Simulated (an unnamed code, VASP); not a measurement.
# SiSO: VASP beside the unnamed code

```xyz
3
Lattice="2.9903 0.0000 0.0000 -1.4951 2.5897 0.0000 0.0000 0.0000 28.4060" Properties=species:S:1:pos:R:3 pbc="T T T"
Si    0.0000    0.0000    9.1676
O     0.0000    1.7264   10.0250
S     1.4951    0.8632    7.8074
```

Alike in both runs: task single point; functional PBE0; k mesh 6 × 6 × 1; no spin polarisation.

```csv
,VASP,unnamed code
version,VASP 6.6.1,unnamed code
potentials or method,"VASP PAW PBE potentials, release 64 (Si, O, S)","plane waves, PAW"
plane-wave cutoff (eV),520,420
occupations,"gaussian, width 0.01 eV",fixed
valence electrons in the cell,16,16
```

The unnamed code gave:

* gap on the k mesh at the Fermi level (eV): 3.13
* rms of the force components (eV/Å): 0.082

Question: Which values does VASP return?

Answer: gap on the k mesh at the Fermi level (eV): 3.13; rms of the force components (eV/Å): 0.091.

Atom by atom the forces differ by 0.034 eV/Å (rms over components). The unnamed code's warnings: stress exchange threshold loose, stress scf threshold loose.

How long it took:

|  | VASP | unnamed code |
| --- | --- | --- |
| wall time | not given | 28 s |
| run on | 1 core | 4 threads |
| processor | Intel Xeon Platinum 8488C (Sapphire Rapids) | Intel Xeon Platinum 8488C (Sapphire Rapids) |
| launch command | `mpirun -np 1 vasp_std > vasp.out` | `dft run input.yaml --threads 4 --pin off --max-ram 5529MiB --backend cpu --events-out ev --progress --plain --runs-dir out` |

Each time is that of a single run on a shared host, so it is rough. A run may also have computed things that aren't shown. The unnamed code was a development build.
